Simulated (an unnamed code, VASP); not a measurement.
## Sb in VASP and in the unnamed code

Contents of INCAR:

```
ALGO = Normal ; EDIFF = 1E-7
EDIFFG = -0.005 ; ENCUT = 500
GGA = PE ; GGA_COMPAT = False
IBRION = 2 ; ISIF = 3
ISMEAR = -1 ; LASPH = True
LCHARG = False ; LNONCOLLINEAR = True
LORBIT = 11 ; LORBMOM = True
LREAL = False ; LSORBIT = True
LWAVE = False ; MAGMOM = 0 0 0 0 0 0
NELM = 200 ; NELMIN = 4
NSW = 45 ; PREC = Accurate
SIGMA = 0.05
```

Contents of KPOINTS:

```
k-points
0
Gamma
  11 11 11
```

File POSCAR:

```
Sb
1.0
    0.0000000000      3.4974125236      3.4974125236
    3.4974125236      0.0000000000      3.4974125236
    3.4974125236      3.4974125236      0.0000000000
Sb
2
Direct
   -0.1250000000     -0.1250000000     -0.1250000000
    0.1250000000      0.1250000000      0.1250000000
```

Input for the unnamed code:

```yaml
crystal:
  lattice:
    - [0.0, 3.4974125236, 3.4974125236]
    - [3.4974125236, 0.0, 3.4974125236]
    - [3.4974125236, 3.4974125236, 0.0]
  atoms:
    - { symbol: Sb, position: [-0.125, -0.125, -0.125] }
    - { symbol: Sb, position: [0.125, 0.125, 0.125] }
kpoints:
  mp_grid: { grid: [11, 11, 11] }
scf:
  occupations: { method: fermi_dirac, width: 0.05 }
hamiltonian:
  xc: pbe
  pseudopotentials: { kind: all_electron, lapw: { basis_error: 0.0005 } }
output:
  forces: true
  stress: true
  eigenvalues: true
  populations: true
relax:
  f_tol: 0.005
  max_steps: 25
  cell: {}
magnetization:
  noncollinear: true
  spin_orbit: true
```

Alike in both runs: task relaxation of cell and atoms; functional PBE; k mesh 11 × 11 × 11; occupations fermi-dirac, width 0.05 eV; non-collinear spin, spin-orbit coupling.

|  | VASP | unnamed code |
| --- | --- | --- |
| version | VASP 6.6.1 | unnamed code |
| potentials or method | VASP PAW PBE potentials, release 64 (Sb), cutoff 500 eV | all-electron LAPW |

The unnamed code gave:

| Quantity | Value |
| --- | --- |
| relaxed volume (Å³/atom) | 42.78 |
| relaxed length of the cell vector where the two differ most in proportion (Å) | 4.946 |

Which values does VASP return?

Relaxed volume (Å³/atom): 42.81; relaxed length of the cell vector where the two differ most in proportion (Å): 4.947.

The unnamed code ran all-electron here, and VASP with PAW potentials.

How long it took:

- unnamed code: 86 s of wall time on 2 threads of an Intel Xeon Platinum 8488C (Sapphire Rapids), started by `dft run input.yaml --threads 2 --pin off --max-ram 5120MiB --backend cpu --events-out ev --progress --plain --runs-dir out`.

Each run was timed once on a host shared with other jobs, which can slow it. The unnamed code's time covers its whole relaxation, of 2 steps. The unnamed code was a development build.
